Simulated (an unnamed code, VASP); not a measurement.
## One calculation of WS2, two programs

```
W S
1.0
     3.14594    0.00000    0.00000
    -1.57297    2.72446    0.00000
     0.00000    0.00000   28.35080
W S
3 6
Direct
  0.66667 0.33333 0.65971
  0.33333 0.66667 0.88364
  0.33333 0.66667 0.43583
  0.66667 0.33333 0.93890
  0.66667 0.33333 0.49112
  0.33333 0.66667 0.71501
  0.66667 0.33333 0.82834
  0.66667 0.33333 0.38057
  0.33333 0.66667 0.60442
```

Alike in both runs: functional PBEsol; k mesh 12 × 12 × 1; occupations gaussian, width 0.02 eV; no spin polarisation.

The unnamed code relaxed the structure, and its values are those at the end. VASP's run is a single point on that final structure, the one shown.

```csv
,VASP,unnamed code
version,VASP 6.6.1,unnamed code
potentials or method,"VASP PAW PBE potentials, release 64 (W_sv, S)","scalar-relativistic, plane waves, PAW"
plane-wave cutoff (eV),520,420
valence electrons in the cell,78,78
```

|  | VASP | unnamed code | unnamed code less VASP |
| --- | --- | --- | --- |
| gap on the k mesh at the Fermi level (eV) | 1.34 | 1.33 | -0.014 |
| least direct gap on the mesh (eV) | 1.89 | 1.89 | -0.004 |
| rms of the force components (eV/Å) | 0.011 | 0.000 | -0.0102 |

VASP's potentials were made for PBE, not for PBEsol. With one functional, cell and mesh, what is left measures potentials, basis and numerics. The unnamed code's warnings: xc potential rough in thin density.

Spin-orbit coupling is off throughout.

How long it took:

- unnamed code: 71 s of wall time on 2 threads of an Arm Neoverse V2, started by `dft run input.yaml --threads 2 --pin off --max-ram 5120MiB --backend cpu --events-out ev --progress --plain --runs-dir out`.

Each run was timed once on a host shared with other jobs, which can slow it. The unnamed code's time covers its whole relaxation, of 6 steps. The unnamed code was a development build. These times show the scale of the cost.
